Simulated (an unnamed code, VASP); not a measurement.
## Two plane-wave programs on BaTa3O2

File INCAR:

```
PREC = Accurate
ENCUT = 600
EDIFF = 1E-6
ISMEAR = 0
SIGMA = 0.1
LREAL = False
LASPH = True
NELM = 60
ALGO = Normal
ISIF = 3
LWAVE = False
LCHARG = False
GGA = PE
IBRION = 2
NSW = 100
EDIFFG = -0.01
```

Contents of KPOINTS:

```
regular mesh
0
Gamma
  12 12 10
```

Contents of POSCAR:

```
BaTa3O2
1.0
    5.6438431600      0.0000000000      0.0000000000
   -2.8219215800      4.8877115500      0.0000000000
    0.0000000000      0.0000000000      3.6428802100
Ba Ta O
1 3 2
Direct
    0.0000000000      0.0000000000      0.0000000000
    0.5000000000      0.0000000000      0.5000000000
    0.5000000000      0.5000000000      0.5000000000
    0.0000000000      0.5000000000      0.5000000000
    0.3333333300      0.6666666700      0.0000000000
    0.6666666700      0.3333333300      0.0000000000
```

Input for the unnamed code:

```yaml
crystal:
  lattice:
    - [5.64384316, 0.0, 0.0]
    - [-2.82192158, 4.88771155, 0.0]
    - [0.0, 0.0, 3.64288021]
  atoms:
    - { symbol: Ba, position: [0.0, 0.0, 0.0] }
    - { symbol: Ta, position: [0.5, 0.0, 0.5] }
    - { symbol: Ta, position: [0.5, 0.5, 0.5] }
    - { symbol: Ta, position: [0.0, 0.5, 0.5] }
    - { symbol: O, position: [0.33333333, 0.66666667, 0.0] }
    - { symbol: O, position: [0.66666667, 0.33333333, 0.0] }
basis:
  ecutwfc: 420
kpoints:
  mp_grid: { grid: [12, 12, 10] }
hamiltonian:
  xc: pbe
scf:
  occupations: { method: gaussian, width: 0.1 }
output:
  forces: true
  stress: true
  eigenvalues: true
  write_density: true
  write_potential: true
  elf: true
  volumetric_format: npy
relax:
  adjacent_minimum: "off"
  f_tol: 0.01
  max_steps: 80
  cell: { stress_tol: 0.05 }
```

Change from the starting cell: species swapped into the DySi2Rh3 type (P6/mmm, No. 191).

Alike in both runs: task relaxation of cell and atoms; functional PBE; k mesh 12 × 12 × 10; occupations gaussian, width 0.1 eV; no spin polarisation.

|  | VASP | unnamed code |
| --- | --- | --- |
| version | VASP 6.6.1 | unnamed code |
| potentials or method | VASP PAW PBE potentials, release 64 (Ba_sv, Ta_pv, O) | scalar-relativistic, plane waves, PAW |
| plane-wave cutoff (eV) | 600 | 420 |
| valence electrons in the cell | 55 | 61 |

VASP gave:

* gap on the k mesh at the Fermi level, each at its own relaxed structure (eV): none
* relaxed volume (Å³/atom): 16.55
* relaxed length of the cell vector where the two differ most in proportion (Å): 3.709

Estimate the unnamed code's values.

gap on the k mesh at the Fermi level, each at its own relaxed structure (eV): none; relaxed volume (Å³/atom): 16.40; relaxed length of the cell vector where the two differ most in proportion (Å): 3.692.

A gap of «none» marks a metal or a gap that the smearing closes. VASP's potentials hold 55 valence electrons a cell and the unnamed code's 61, so a difference there can come from the potentials and not from the codes.

Neither program's run includes spin-orbit coupling.

How long it took:

- unnamed code: 12 min of wall time on 1 thread of an Intel Xeon at 2.5 GHz (Skylake/Cascade Lake), started by `dft run input.yaml --threads 1 --pin off --max-ram 2560MiB --backend cpu --events-out ev --progress --plain --runs-dir out`.

Each run was timed once on a shared host, so it is rough. The unnamed code's time covers its whole relaxation, of 9 steps. The unnamed code was a development build.
